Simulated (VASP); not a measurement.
Wanted: the native input for a VASP 6.6.1 run.

```
Task                   : single point
Functional             : LDA
Potentials or basis    : VASP PAW LDA potentials, release 64 (B, P)
Cutoff                 : 500 eV
k mesh                 : 9 × 9 × 9
Occupations            : gaussian, width 0.01 eV
Spin                   : no spin polarisation
Dipole correction      : no
Further INCAR settings : ALGO = Normal; EDIFF = 1e-06; NBANDS = 11
```

The structure of BP lies in POSCAR:

```
BP
1.0
   -0.0164583329      2.2311520371      2.2311520371
    2.2311520371     -0.0164583329      2.2311520371
    2.2311520371      2.2311520371     -0.0164583329
B P
1 1
Direct
   -0.0003578444     -0.0003578444     -0.0003578444
    0.2503578444      0.2503578444      0.2503578444
```

The input as run:

INCAR

```
ALGO = Normal ; EDIFF = 1E-6
ENCUT = 500 ; GGA_COMPAT = F
ISIF = 2 ; ISMEAR = 0
LASPH = T ; LCHARG = F
LREAL = F ; LWAVE = F
NBANDS = 11 ; NELM = 120
PREC = Accurate ; SIGMA = 0.01
```

KPOINTS

```
k-points
0
Gamma
  9 9 9
```

Potentials or basis: VASP PAW LDA potentials, release 64 (B, P).

Run with:

```bash
$ cat potpaw_LDA.64/B/POTCAR potpaw_LDA.64/P/POTCAR > POTCAR
$ mpirun -np 1 vasp_std > vasp.out
```

It gave:

```
Pressure               : 1.3 GPa
Band gap on the k mesh : 1.07 eV (least direct gap 3.31 eV)
```

Wall time 11 s on 1 thread of Intel Xeon 8481C, with other jobs on the host, peak memory 0.13 GiB.
